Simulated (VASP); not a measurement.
# LaSBr in VASP: notebook

The runs below take LaSBr through single point, with PBE+D3(BJ).

Program: VASP 6.6.1. These are calculated values, not measurements. Logs are shortened: lines on timing, memory, paths and dates and some standing lists are left out, and cuts for length are marked.

## (1) The cell of the first run

The cell holds a slab with vacuum, 3 atoms: a = 4.457 Å, b = 4.457 Å, c = 32.000 Å, α = 90.00°, β = 90.00°, γ = 120.00°.

## (2) Single point, PBE+D3(BJ) (biaxial strain +0.020, then relaxed in part)

The input, INCAR:

```
ALGO     = Normal         # electronic algorithm
DIPOL    = 0.5 0.5 0.500
EDIFF    = 1E-6           # SCF threshold, eV
ENCUT    = 400            # plane-wave cutoff, eV
GGA      = PE             # functional
GGA_COMPAT= False        
IDIPOL   = 3            
ISIF     = 2              # what is computed and relaxed
ISMEAR   = 0              # smearing method
IVDW     = 12             # dispersion correction
LASPH    = True           # aspherical terms in the spheres
LCHARG   = True           # write CHGCAR
LDIPOL   = True         
LELF     = True           # ELF
LMAXMIX  = 6              # l up to which the mixer works
LREAL    = False          # projectors in reciprocal space
LVACPOTAV= True         
LVHAR    = True         
LWAVE    = False          # write WAVECAR
NBANDS   = 19             # bands
NELM     = 200            # most SCF steps
NELMDL   = -8           
PREC     = Accurate       # precision mode
SIGMA    = 0.02           # smearing width, eV
```

The input, KPOINTS:

```
k-points
0
Gamma
  6 6 1
```

The input, POSCAR:

```
LaSBr
1.0
    4.4570839425      0.0000000000      0.0000000000
   -2.2285419713      3.8599479210      0.0000000000
    0.0000000000      0.0000000000     32.0000000000
La S Br
1 1 1
Direct
    0.0000000000      0.0000000000      0.5075761842
    0.3333333333      0.6666666667      0.5411192924
    0.6666666667      0.3333333333      0.4513045234
```

Potentials or basis: VASP PAW PBE potentials, release 64 (La, S, Br).

Run with:

```
cat potpaw_PBE.64/La/POTCAR potpaw_PBE.64/S/POTCAR potpaw_PBE.64/Br/POTCAR > POTCAR
mpirun -np 1 vasp_std > vasp.out
```

OUTCAR:

```text
EDIFF = 1E-6
   ENCUT = 400
   GGA = PE
   ISIF = 2
   ISMEAR = 0
   IVDW = 12
   LASPH = True
   LREAL = False
   NELM = 200
   NELMDL = -8
   PREC = Accurate
 IVDW          = 12

 ion  position               nearest neighbor table
   1  0.000  0.000  0.508-   2 2.79   2 2.79   2 2.79   3 3.14   3 3.14   3 3.14
   2  0.333  0.667  0.541-   1 2.79   1 2.79   1 2.79
   3  0.667  0.333  0.451-   1 3.14   1 3.14   1 3.14

  LATTYP: Found a hexagonal cell.
 ALAT       =     4.4570839425
 C/A-ratio  =     7.1795820794

  Lattice vectors:

 A1 = (   4.4570839425,   0.0000000000,   0.0000000000)
 A2 = (  -2.2285419713,   3.8599479210,   0.0000000000)
 A3 = (   0.0000000000,   0.0000000000,  32.0000000000)

Analysis of symmetry for initial positions (statically):
=====================================================================
 Subroutine PRICEL returns:
 Original cell was already a primitive cell.

 Routine SETGRP: Setting up the symmetry group for a
 hexagonal supercell.

 Subroutine GETGRP returns: Found  6 space group operations
 (whereof  6 operations were pure point group operations)
 out of a pool of 24 trial point group operations.

The static configuration has the point symmetry C_3v.

Analysis of symmetry for dynamics (positions and initial velocities):
=====================================================================
 Subroutine PRICEL returns:
 Original cell was already a primitive cell.

 Routine SETGRP: Setting up the symmetry group for a
 hexagonal supercell.

 Subroutine GETGRP returns: Found  6 space group operations
 (whereof  6 operations were pure point group operations)
 out of a pool of 24 trial point group operations.

The dynamic configuration has the point symmetry C_3v.

 Subroutine INISYM returns: Found  6 space group operations
 (whereof  6 operations are pure point group operations),
 and found     1 'primitive' translations

----------------------------------------------------------------------------------------

                                     Primitive cell

  volume of cell :     550.5316

  direct lattice vectors                    reciprocal lattice vectors
     4.457083942  0.000000000  0.000000000     0.224361940  0.129535426  0.000000000
    -2.228541971  3.859947921  0.000000000     0.000000000  0.259070853  0.000000000
     0.000000000  0.000000000 32.000000000     0.000000000  0.000000000  0.031250000

  length of vectors
     4.457083942  4.457083943 32.000000000     0.259070853  0.259070853  0.031250000

  position of ions in fractional coordinates (direct lattice)
     0.000000000  0.000000000  0.507576184
     0.333333333  0.666666667  0.541119292
     0.666666667  0.333333333  0.451304523

  ion indices of the primitive-cell ions
   primitive index   ion index
                 1           1
                 2           2
                 3           3

----------------------------------------------------------------------------------------

 KPOINTS: k-points

Automatic generation of k-mesh.
 Grid dimensions read from file:
 generate k-points for:    6    6    1

 Generating k-lattice:

  Cartesian coordinates                     Fractional coordinates (reciprocal lattice)
     0.037393657  0.021589238  0.000000000     0.166666667  0.000000000  0.000000000
     0.000000000  0.043178475  0.000000000     0.000000000  0.166666667  0.000000000
     0.000000000  0.000000000  0.031250000     0.000000000  0.000000000  1.000000000

  Length of vectors
     0.043178475  0.043178475  0.031250000

  Shift w.r.t. Gamma in fractional coordinates (k-lattice)
     0.000000000  0.000000000  0.000000000

 Subroutine IBZKPT returns following result:
 ===========================================

 Found      7 irreducible k-points:

 Following reciprocal coordinates:
            Coordinates               Weight
  0.000000  0.000000  0.000000      1.000000
  0.166667  0.000000  0.000000      6.000000
  0.333333  0.000000  0.000000      6.000000
  0.500000  0.000000  0.000000      3.000000
  0.166667  0.166667  0.000000      6.000000
  0.333333  0.166667  0.000000     12.000000
  0.333333  0.333333  0.000000      2.000000
   k-points           NKPTS =      7   k-points in BZ     NKDIM =      7   number of bands    NBANDS=     19
   number of dos      NEDOS =    301   number of ions     NIONS =      3
   total plane-waves  NPLWV = 189000
   dimension x,y,z NGX =    30 NGY =   30 NGZ =  210
   dimension x,y,z NGXF=    60 NGYF=   60 NGZF=  420
   ions per type =               1   1   1
   NGX,Y,Z   is equivalent  to a cutoff of  11.19, 11.19, 10.91 a.u.
   NGXF,Y,Z  is equivalent  to a cutoff of  22.38, 22.38, 21.82 a.u.
 SYSTEM =  unknown system
   PREC   = accura    normal or accurate (medium, high low for compatibility)
   ISTART =      0    job   : 0-new  1-cont  2-samecut
   ICHARG =      2    charge: 1-file 2-atom 10-const
   ISPIN  =      1    spin polarized calculation?
   LNONCOLLINEAR =      F non collinear calculations
   LSORBIT =      F    spin-orbit coupling
   LASPH  =      T    aspherical Exc in radial PAW
   ENCUT  =  400.0 eV  29.40 Ry    5.42 a.u.   7.27  7.27 52.18*2*pi/ulx,y,z
   NELM   =    200;   NELMIN=  2; NELMDL= -8     # of ELM steps
   EDIFF  = 0.1E-05   stopping-criterion for ELM
   LREAL  =      F    real-space projection
   EDIFFG = 0.1E-04   stopping-criterion for IOM
   NSW    =      0    number of steps for IOM
   IBRION =     -1    ionic relax: 0-MD 1-quasi-New 2-CG
   NFREE  =      0    steps in history (QN), initial steepest desc. (CG)
   ISIF   =      2    stress and relaxation
   ISYM   =      2    0-nonsym 1-usesym 2-fastsym
   POTIM  = 0.5000    time-step for ionic-motion
   TEBEG  =    0.0;   TEEND  =   0.0 temperature during run
   PSTRESS=    0.0 pullay stress
   NELECT =      24.0000    total number of electrons
   NUPDOWN=      -1.0000    fix difference up-down
   EMIN   =  10.00;   EMAX   =-10.00  energy-range for DOS
   EFERMI =   0.00;   METHOD = LEGACY
   ISMEAR =     0;   SIGMA  =   0.02  broadening in eV -4-tet -1-fermi 0-gaus
   EFERMI_NEDOS =   21; number of points for ismear=-14 and -15
   IALGO  =     38    algorithm
   IMIX   =      4    mixing-type and parameters
     AMIX     =   0.40;   BMIX     =  1.00
     AMIX_MAG =   1.60;   BMIX_MAG =  1.00
  volume/ion in A,a.u.               =     183.51      1238.39
  Fermi-wavevector in a.u.,A,eV,Ry     =   0.576171  1.088805  4.516762  0.331973
  Thomas-Fermi vector in A             =   1.618563
   LORBIT       =      0    0 simple, 1 ext, 2 COOP (PROOUT), +10 PAW based schemes
   GGA     = PE    functional components
   LHFCALC =     F    Hartree Fock is set to
   AEXX    =    0.0000 exact exchange contribution
   IVDW    =    12    specifies the selected vdW correction
   LEPSILON=     F    determine dielectric tensor
   LRPA    =     F    only Hartree local field effects (RPA)
 non-spin polarized calculation
 Gauss-broadening in eV      SIGMA  =   0.02
  energy-cutoff  :      400.00
  volume of cell :      550.53
 maximum number of plane-waves:     10059
 NGX is ok and might be reduce to    30
   NGX = 15   NGY = 15   NGZ =105

 number of electron      24.0000003 magnetization

 dipolmoment           0.000000      0.000000      0.024912 electrons x Angstroem

 Free energy of the ion-electron system (eV)
  ---------------------------------------------------
  ext. energy  EPLUGINS =         0.00000000
  ---------------------------------------------------
  free energy    TOTEN  =       -16.74777916 eV

  energy without entropy =      -16.74777916  energy(sigma->0) =      -16.74777916

 E-fermi :  -5.0689     XC(G=0):  -1.8128

 val. band max:       -5.1901672335   @ k =   0.5000   0.0000   0.0000
 cond. band min:      -1.6604416515   @ k =   0.3333   0.0000   0.0000
 fundamental gap:      3.5297255821
 Fermi energy:        -5.0689192291

 k-point     1 :       0.0000    0.0000    0.0000
  band No.  band energies     occupation
      1     -36.1849      2.00000
      2     -20.2516      2.00000
      3     -19.8093      2.00000
      4     -19.8093      2.00000
      5     -18.4213      2.00000
      6     -14.9672      2.00000
[... 11 lines left out ...]
     18      -1.1967      0.00000
     19      -1.1688      0.00000

 k-point     2 :       0.1667    0.0000    0.0000
  band No.  band energies     occupation
      1     -36.1795      2.00000
      2     -20.2012      2.00000
      3     -19.9907      2.00000
      4     -19.8296      2.00000
      5     -18.3652      2.00000
      6     -14.8903      2.00000
[... 11 lines left out ...]
     18      -1.2287      0.00000
     19      -1.1295      0.00000

 k-point     3 :       0.3333    0.0000    0.0000
  band No.  band energies     occupation
      1     -36.1686      2.00000
      2     -20.3269      2.00000
      3     -20.0407      2.00000
      4     -19.8698      2.00000
      5     -18.3518      2.00000
      6     -14.7229      2.00000
[... 11 lines left out ...]
     18      -1.2364      0.00000
     19      -1.1251      0.00000

 k-point     4 :       0.5000    0.0000    0.0000
  band No.  band energies     occupation
      1     -36.1632      2.00000
      2     -20.4537      2.00000
      3     -19.9705      2.00000
      4     -19.8896      2.00000
      5     -18.3807      2.00000
      6     -14.6338      2.00000
[... 11 lines left out ...]
     18      -1.2479      0.00000
     19      -1.1225      0.00000

 k-point     5 :       0.1667    0.1667    0.0000
  band No.  band energies     occupation
      1     -36.1713      2.00000
      2     -20.2169      2.00000
      3     -20.0997      2.00000
      4     -19.8861      2.00000
      5     -18.3330      2.00000
      6     -14.7676      2.00000
[... 11 lines left out ...]
     18      -1.2490      0.00000
     19      -1.0620      0.00000

 k-point     6 :       0.3333    0.1667    0.0000
  band No.  band energies     occupation
      1     -36.1632      2.00000
      2     -20.3691      2.00000
      3     -20.0291      2.00000
      4     -19.9538      2.00000
      5     -18.3369      2.00000
      6     -14.6391      2.00000
[... 11 lines left out ...]
     18      -1.2511      0.00000
     19      -1.0835      0.00000

 k-point     7 :       0.3333    0.3333    0.0000
  band No.  band energies     occupation
      1     -36.1605      2.00000
      2     -20.2473      2.00000
      3     -20.2233      2.00000
      4     -19.9556      2.00000
      5     -18.3097      2.00000
      6     -14.6001      2.00000
[... 11 lines left out ...]
     18      -1.1984      0.00000
     19      -1.1620      0.00000

------------------------ aborting loop because EDIFF is reached ----------------------------------------

 Edisp (eV)   -0.52385

 E8    (eV) :    -0.2544

  FORCE on cell =-STRESS in cart. coord.  units (eV):
  Direction    XX          YY          ZZ          XY          YZ          ZX
  --------------------------------------------------------------------------------------
  -------------------------------------------------------------------------------------
  Total      -0.99827    -0.99827    -0.03538     0.00000     0.00000    -0.00000
  in kB      -2.90519    -2.90519    -0.10296     0.00000     0.00000    -0.00000
  external pressure =       -1.97 kB  Pullay stress =        0.00 kB

 VOLUME and BASIS-vectors are now :
 -----------------------------------------------------------------------------
  energy-cutoff  :      400.00
  volume of cell :      550.53
      direct lattice vectors                 reciprocal lattice vectors
     4.457083942  0.000000000  0.000000000     0.224361940  0.129535426  0.000000000
    -2.228541971  3.859947921  0.000000000     0.000000000  0.259070853  0.000000000
     0.000000000  0.000000000 32.000000000     0.000000000  0.000000000  0.031250000

 POSITION                                       TOTAL-FORCE (eV/Angst)
 -----------------------------------------------------------------------------------
      0.00000      0.00000     16.24244         0.000000     -0.000000      0.004063
     -0.00000      2.57330     17.31582        -0.000000      0.000000     -0.006321
      2.22854      1.28665     14.44174         0.000000     -0.000000      0.002258
 -----------------------------------------------------------------------------------
    total drift:                                0.000000     -0.000000      0.001855

  FREE ENERGIE OF THE ION-ELECTRON SYSTEM (eV)
  ---------------------------------------------------
  free  energy   TOTEN  =       -17.2716338567 eV

  energy  without entropy=      -17.2716338567  energy(sigma->0) =      -17.27163386

 vacuum level on the upper side and lower side of the slab         1.735         1.473
```

Run time: 2.9 min. Hardware: 1 thread of Intel Xeon (Emerald Rapids), shared host; peak memory 0.51 GiB.

What came out:

| Property | Result |
| --- | --- |
| Free energy | -17.2716 eV |
| Largest force | 0.006 eV/Å |
| Band gap on the k mesh | 3.53 eV (least direct gap 3.57 eV) |
| Dispersion energy per atom | -0.175 eV |

Forces in eV/Å, atoms in the order of the input:
```
La   0.000  0.000  0.004
S    0.000  0.000 -0.006
Br   0.000  0.000  0.002
```

Caveat: the cell differs from its parent crystal (biaxial strain +0.020, then relaxed in part); spin-orbit coupling is left out, which moves the levels of the heavy elements.

[end of part 1 of 2]
